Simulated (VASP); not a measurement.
Input of a VASP 6.6.1 run:

The input INCAR:

```
PREC = Accurate
ENCUT = 500
EDIFF = 1E-7
ISMEAR = 0
SIGMA = 0.2
LREAL = F
LASPH = T
NELM = 120
ALGO = Normal
ISIF = 3
LWAVE = F
LCHARG = F
GGA = PE
IBRION = 2
NSW = 36
EDIFFG = -0.08
GGA_COMPAT = F
NELMIN = 4
```

Contents of KPOINTS:

```
Automatic mesh
0
Gamma
  3 3 3
```

File POSCAR:

```
Sr4Bi
1.0
   -3.4505643900      3.4505643900      3.4505643900
    3.4505643900     -3.4505643900      3.4505643900
    3.4505643900      3.4505643900     -3.4505643900
Sr Bi
4 1
Direct
    0.5000000000      0.5000000000      0.5000000000
    0.0000000000      0.0000000000      0.5000000000
    0.0000000000      0.5000000000      0.0000000000
    0.5000000000      0.0000000000      0.0000000000
    0.0000000000      0.0000000000      0.0000000000
```

Potentials or basis: VASP PAW PBE potentials, release 64 (Sr_sv, Bi_d).

The run is started by

```bash
$ cat potpaw_PBE.64/Sr_sv/POTCAR potpaw_PBE.64/Bi_d/POTCAR > POTCAR
$ mpirun -np 1 vasp_std > vasp.out
```

Problem. Predict the relaxed cell.

Solution. a = 6.896 Å, b = 6.896 Å, c = 6.896 Å, α = 109.47°, β = 109.47°, γ = 109.47°.

Problem. Estimate the band gap on the k mesh.

Solution. Zero (an odd number of electrons rules out a gap without spin polarisation).

Problem. Estimate the space group after relaxing (to 0.1 Å).

Solution. Im-3m (No. 229).

Final structure:
```
CELL_PARAMETERS angstrom
-3.98147 3.98147 3.98147
3.98147 -3.98147 3.98147
3.98147 3.98147 -3.98147
ATOMIC_POSITIONS crystal
Sr 0.50000 0.50000 0.50000
Sr 0.00000 0.00000 0.50000
Sr 0.00000 0.50000 0.00000
Sr 0.50000 0.00000 0.00000
Bi 0.00000 0.00000 0.00000
```

Caveat: spin-orbit coupling is left out, which moves the levels of the heavy elements.

Time and hardware: the PBE cell relaxation behind this (5 atoms in its input) needed 2.1 min of wall time on one MPI rank of Intel Xeon 8481C. The host was shared with other jobs.
